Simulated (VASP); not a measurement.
# MnS (F-43m) in VASP: notebook, part 2 of 2

VASP 6.6.1. The steps go on from the part before.

**4. Single point, PBEsol, collinear spin, ferromagnetic start (18.70 Å³/atom)**

File INCAR:

```
SYSTEM = MnS
PREC = Accurate
ENCUT = 520
EDIFF = 1E-7
ISMEAR = 0
SIGMA = 0.15
LREAL = .False.
LASPH = .True.
NELM = 150
ALGO = Normal
ISIF = 2
LWAVE = .False.
LCHARG = .True.
ISPIN = 2
MAGMOM = 2.188 0
LORBIT = 11
NUPDOWN = 2.1875
LMAXMIX = 4
GGA = PS
LELF = .True.
LVHAR = .True.
NBANDS = 20
```

File KPOINTS:

```
regular mesh
0
Gamma
  16 16 16
  0 0 0
```

File POSCAR:

```
MnS
1.0
    0.0000000000      2.6540935901      2.6540935901
    2.6540935901      0.0000000000      2.6540935901
    2.6540935901      2.6540935901      0.0000000000
Mn S
1 1
Direct
    0.0000000000      0.0000000000      0.0000000000
    0.7500000000      0.7500000000      0.7500000000
```

Potentials or basis: VASP PAW PBE potentials, release 64 (Mn_pv, S).

Run with:

```console
> cat potpaw_PBE.64/Mn_pv/POTCAR potpaw_PBE.64/S/POTCAR > POTCAR
> mpirun -np 1 vasp_std > vasp.out
```

OUTCAR:

```text
SYSTEM = MnS
   PREC = Accurate
   ENCUT = 520
   EDIFF = 1E-7
   ISMEAR = 0
   LREAL = .False.
   LASPH = .True.
   NELM = 150
   ISIF = 2
   ISPIN = 2
   LORBIT = 11
   NUPDOWN = 2.1875
   GGA = PS

 ion  position               nearest neighbor table
   1  0.000  0.000  0.000-   2 2.30   2 2.30   2 2.30   2 2.30
   2  0.750  0.750  0.750-   1 2.30   1 2.30   1 2.30   1 2.30

  LATTYP: Found a face centered cubic cell.
 ALAT       =     5.3081871802

  Lattice vectors:

 A1 = (   0.0000000000,   2.6540935901,   2.6540935901)
 A2 = (   2.6540935901,   0.0000000000,   2.6540935901)
 A3 = (   2.6540935901,   2.6540935901,   0.0000000000)

Analysis of symmetry for initial positions (statically):
=====================================================================
 Subroutine PRICEL returns:
 Original cell was already a primitive cell.

 Routine SETGRP: Setting up the symmetry group for a
 face centered cubic supercell.

 Subroutine GETGRP returns: Found 24 space group operations
 (whereof 24 operations were pure point group operations)
 out of a pool of 48 trial point group operations.

The static configuration has the point symmetry T_d .

Analysis of symmetry for dynamics (positions and initial velocities):
=====================================================================
 Subroutine PRICEL returns:
 Original cell was already a primitive cell.

 Routine SETGRP: Setting up the symmetry group for a
 face centered cubic supercell.

 Subroutine GETGRP returns: Found 24 space group operations
 (whereof 24 operations were pure point group operations)
 out of a pool of 48 trial point group operations.

The dynamic configuration has the point symmetry T_d .

Analysis of structural, dynamic, and magnetic symmetry:
=====================================================================
 Subroutine PRICEL returns:
 Original cell was already a primitive cell.

 Routine SETGRP: Setting up the symmetry group for a
 face centered cubic supercell.

 Subroutine GETGRP returns: Found 24 space group operations
[... 146 lines left out ...]
  ---------------------------------------------------
  free energy    TOTEN  =       -14.38353120 eV

  energy without entropy =      -14.34113740  energy(sigma->0) =      -14.36233430

 E-fermi :   5.5963     XC(G=0): -10.3789

 val. band max:        5.5939903960   @ k =   0.0625   0.0000   0.0000
 cond. band min:       5.1909300531   @ k =  -0.2500   0.4375   0.1875
 fundamental gap:     -0.4030603429
 Fermi energy:         5.1837248278

 spin component 1

 k-point     1 :       0.0000    0.0000    0.0000
  band No.  band energies     occupation
      1     -43.5882      1.00000
      2     -43.5882      1.00000
      3     -43.5882      1.00000
      4      -9.0731      1.00000
      5       0.8212      1.00000
      6       0.8212      1.00000
[... 541 lines left out ...]
     19      18.9223      0.00000
     20      19.8716      0.00000

 [... further k-points ...]

 spin component 2

 k-point     1 :       0.0000    0.0000    0.0000
  band No.  band energies     occupation
      1     -41.3278      1.00000
      2     -41.3278      1.00000
      3     -41.3278      1.00000
      4      -9.0762      1.00000
      5       1.4127      1.00000
      6       1.4127      1.00000
[... 541 lines left out ...]
     19      19.0981      0.00000
     20      20.1688      0.00000

 [... further k-points ...]

------------------------ aborting loop because EDIFF is reached ----------------------------------------

  FORCE on cell =-STRESS in cart. coord.  units (eV):
  Direction    XX          YY          ZZ          XY          YZ          ZX
  --------------------------------------------------------------------------------------
  -------------------------------------------------------------------------------------
  Total       -3.0901230     -3.0901230     -3.0901230      0.0000000      0.0000000      0.0000000
  in kB     -132.4059982   -132.4059982   -132.4059982      0.0000000      0.0000000      0.0000000
  external PRESSURE =    -132.4059982 kB  Pullay stress =       0.0000000 kB

 VOLUME and BASIS-vectors are now :
 -----------------------------------------------------------------------------
  energy-cutoff  :      520.00
  volume of cell :       37.39
      direct lattice vectors                 reciprocal lattice vectors
     0.000000000  2.654093590  2.654093590    -0.188388232  0.188388232  0.188388232
     2.654093590  0.000000000  2.654093590     0.188388232 -0.188388232  0.188388232
     2.654093590  2.654093590  0.000000000     0.188388232  0.188388232 -0.188388232

 POSITION                                       TOTAL-FORCE (eV/Angst)
 -----------------------------------------------------------------------------------
      0.00000      0.00000      0.00000         0.000000      0.000000      0.000000
      3.98114      3.98114      3.98114        -0.000000     -0.000000     -0.000000
 -----------------------------------------------------------------------------------
    total drift:                               -0.000000     -0.000000     -0.000001

  FREE ENERGIE OF THE ION-ELECTRON SYSTEM (eV)
  ---------------------------------------------------
  free  energy   TOTEN  =       -14.3835311967 eV

  energy  without entropy=      -14.3411373967  energy(sigma->0) =      -14.36233430

 total charge

# of ion       s       p       d       tot
------------------------------------------
    1        0.287   6.232   5.127  11.646
    2        1.315   2.345   0.000   3.660
--------------------------------------------------
tot          1.602   8.578   5.127  15.306

 magnetization (x)

# of ion       s       p       d       tot
------------------------------------------
    1        0.027   0.022   2.133   2.182
    2        0.000  -0.086   0.000  -0.086
--------------------------------------------------
tot          0.027  -0.064   2.133   2.097
```

stdout:

```text
POSCAR found type information on POSCAR MnS
 POSCAR found :  2 types and       2 ions
 scaLAPACK will be used
 -----------------------------------------------------------------------------
|                                                                             |
|                                                                             |
|     You enforced a specific xc type in the INCAR file but a different       |
|     I HOPE YOU KNOW WHAT YOU ARE DOING!                                     |
|                                                                             |
 -----------------------------------------------------------------------------

 LDA part: xc-table for (Slater+PW92), standard interpolation
 POSCAR, INCAR and KPOINTS ok, starting setup
 FFT: planning ... GRIDC
 FFT: planning ... GRID_SOFT
 FFT: planning ... GRID
 WAVECAR not read
 entering main loop
```

Run time: 4 min. Hardware: 1 thread of Intel Xeon Platinum 8259CL at 2.50GHz (Skylake/Cascade Lake), shared host; peak memory 0.29 GiB.

Results:

```yaml
Free_energy: -14.3835 eV
Pressure: -13.2 GPa
Net_moment: 2.19 μB per cell
Site_moments: Mn +2.18; S -0.09 μB
Valence_electrons_inside_the_program's_atomic_spheres: Mn 11.65; S 3.66
```

Caveat: the cell stands under tension; the PAW data sets were made with another functional, which shifts forces and pressure a little; the total moment is fixed, so each spin has its own Fermi level and the state may be an excited one; a cell with one magnetic atom can't hold antiferromagnetic order, which such compounds often take.

**5. Overview**

```tsv
fixed moment (μB)	pressure (GPa)	moment (μB)
0.4375	-20.4	0.44
1.3125	-17.8	1.31
2.1875	-13.2	2.19
```

Alike in all rows: task single point; level PBEsol; potentials or basis VASP PAW PBE potentials, release 64 (Mn_pv, S); spin collinear, ferromagnetic start; cell as given; k mesh 16 × 16 × 16; cutoff (eV) 520; smearing gaussian 0.15 eV.

Caveats: the cell stands under tension; the PAW data sets were made with another functional, which shifts forces and pressure a little; the total moment is fixed, so each spin has its own Fermi level and the state may be an excited one; a cell with one magnetic atom can't hold antiferromagnetic order, which such compounds often take.

Absolute energies hang on the potentials; compare differences alone.
